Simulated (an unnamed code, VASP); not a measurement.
One calculation of Li2O, two programs

```
Li O
1.0
    -0.04619    2.28640    2.28640
     2.28640   -0.04619    2.28640
     2.28640    2.28640   -0.04619
Li O
2 1
Direct
  0.25000 0.25000 0.25000
  0.75000 0.75000 0.75000
  0.00000 0.00000 0.00000
```

Change from the starting cell: equal xy, yz and zx shear strains of -2 %.

Alike in both runs: task single point; functional PBEsol; k mesh 9 × 9 × 9; occupations fermi-dirac, width 0.03 eV; no spin polarisation.

|  | VASP | unnamed code |
| --- | --- | --- |
| version | VASP 6.6.1 | unnamed code |
| potentials or method | VASP PAW PBE potentials, release 64 (Li_sv, O), cutoff 750 eV | all-electron LAPW, scalar-relativistic |

```tsv
	VASP	unnamed code	unnamed code less VASP
gap on the k mesh at the Fermi level (eV)	4.88	4.89	+0.008
pressure (GPa)	-1.8	-2.0	-0.17
traceless stress, the component that is largest in VASP (GPa)	1.16	1.12	-0.037
rms of the force components (eV/Å)	0.008	0.005	-0.0029
```

VASP's potentials were made for PBE, not for PBEsol. Atom by atom the forces differ by 0.003 eV/Å (rms over components). The unnamed code ran all-electron here, and VASP with PAW potentials.

Cost of the runs:

|  | VASP | unnamed code |
| --- | --- | --- |
| wall time | not given | 13 s |
| run on | 1 core | 1 thread |
| processor | Intel Xeon Platinum 8259CL (Skylake/Cascade Lake) | Arm Neoverse V1 |
| launch command | `mpirun -np 1 vasp_std > vasp.out` | `dft run input.yaml --threads 1 --pin off --max-ram 4096MiB --backend cpu --events-out ev --progress --plain --runs-dir out` |

Each run was timed once on a shared host, so it is rough. A time includes anything else that the run computed. The unnamed code was a development build.
